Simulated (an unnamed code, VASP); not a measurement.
# WS2: VASP beside the unnamed code

Contents of INCAR:

```
PREC = Accurate
ENCUT = 520
EDIFF = 1E-7
ISMEAR = 0
SIGMA = 0.05
LREAL = F
LASPH = T
NELM = 60
ALGO = Normal
ISIF = 2
LWAVE = F
LCHARG = F
GGA = CA
NBANDS = 64
```

File KPOINTS:

```
regular mesh
0
Gamma
  12 12 1
```

File POSCAR:

```
WS2
1.0
    3.1263096192      0.0000000000      0.0000000000
   -1.5631548096      2.7074635503      0.0000000000
    0.0000000000      0.0000000000     35.2841147820
W S
4 8
Direct
    0.6666666667      0.3333333333      0.4138173528
    0.6666666667      0.3333333333      0.7584076039
    0.3333333333      0.6666666667      0.2415923961
    0.3333333333      0.6666666667      0.5861826472
    0.6666666667      0.3333333333      0.1973791553
    0.6666666667      0.3333333333      0.5419015650
    0.3333333333      0.6666666667      0.3695362285
    0.3333333333      0.6666666667      0.7141196879
    0.6666666667      0.3333333333      0.2858803121
    0.6666666667      0.3333333333      0.6304637715
    0.3333333333      0.6666666667      0.4580984350
    0.3333333333      0.6666666667      0.8026208447
```

Input for the unnamed code:

```yaml
crystal:
  lattice:
    - [3.1263096192, 0.0, 0.0]
    - [-1.5631548096, 2.7074635503, 0.0]
    - [0.0, 0.0, 35.284114782]
  atoms:
    - { symbol: W, position: [0.6666666667, 0.3333333333, 0.4138173528] }
    - { symbol: W, position: [0.6666666667, 0.3333333333, 0.7584076039] }
    - { symbol: W, position: [0.3333333333, 0.6666666667, 0.2415923961] }
    - { symbol: W, position: [0.3333333333, 0.6666666667, 0.5861826472] }
    - { symbol: S, position: [0.6666666667, 0.3333333333, 0.1973791553] }
    - { symbol: S, position: [0.6666666667, 0.3333333333, 0.541901565] }
    - { symbol: S, position: [0.3333333333, 0.6666666667, 0.3695362285] }
    - { symbol: S, position: [0.3333333333, 0.6666666667, 0.7141196879] }
    - { symbol: S, position: [0.6666666667, 0.3333333333, 0.2858803121] }
    - { symbol: S, position: [0.6666666667, 0.3333333333, 0.6304637715] }
    - { symbol: S, position: [0.3333333333, 0.6666666667, 0.458098435] }
    - { symbol: S, position: [0.3333333333, 0.6666666667, 0.8026208447] }
basis:
  ecutwfc: 420
kpoints:
  mp_grid: { grid: [12, 12, 1] }
hamiltonian:
  xc: lda
  pseudopotentials: { kind: paw, paw: { folder: soft_1 } }
scf:
  occupations: { method: gaussian, width: 0.05 }
output:
  forces: true
  stress: true
  eigenvalues: true
  write_density: true
  write_potential: true
  elf: true
  volumetric_format: npy
```

Alike in both runs: task single point; functional LDA; k mesh 12 × 12 × 1; occupations gaussian, width 0.05 eV; no spin polarisation.

|  | VASP | unnamed code |
| --- | --- | --- |
| version | VASP 6.6.1 | unnamed code |
| potentials or method | VASP PAW LDA potentials, release 64 (W_sv, S), cutoff 520 eV | scalar-relativistic, plane waves, PAW |
| valence electrons in the cell | 104 | 104 |

|  | VASP | unnamed code | unnamed code less VASP |
| --- | --- | --- | --- |
| gap on the k mesh at the Fermi level (eV) | 1.01 | 1.00 | -0.010 |
| least direct gap on the mesh (eV) | 1.91 | 1.90 | -0.011 |
| rms of the force components (eV/Å) | 0.021 | 0.000 | -0.0209 |

LDA's correlation is that of Perdew and Zunger in VASP and of Perdew and Wang (1992) in the unnamed code. Atom by atom the forces differ by 0.021 eV/Å (rms over components). The unnamed code's warnings: xc potential rough in thin density.

Spin-orbit coupling is off throughout.

Run times:

|  | VASP | unnamed code |
| --- | --- | --- |
| wall time | not given | 22 s |
| run on | 1 core | 4 threads |
| processor | Intel Xeon 6975P-C | Arm Neoverse N1 |
| launch command | `mpirun -np 1 vasp_std > vasp.out` | `dft run input.yaml --threads 4 --pin off --max-ram 8192MiB --backend cpu --events-out ev --progress --plain --runs-dir out` |

Each run was timed once on a shared host, so it is rough. A time includes anything else that the run computed. The unnamed code was a development build. These times show the scale of the cost.
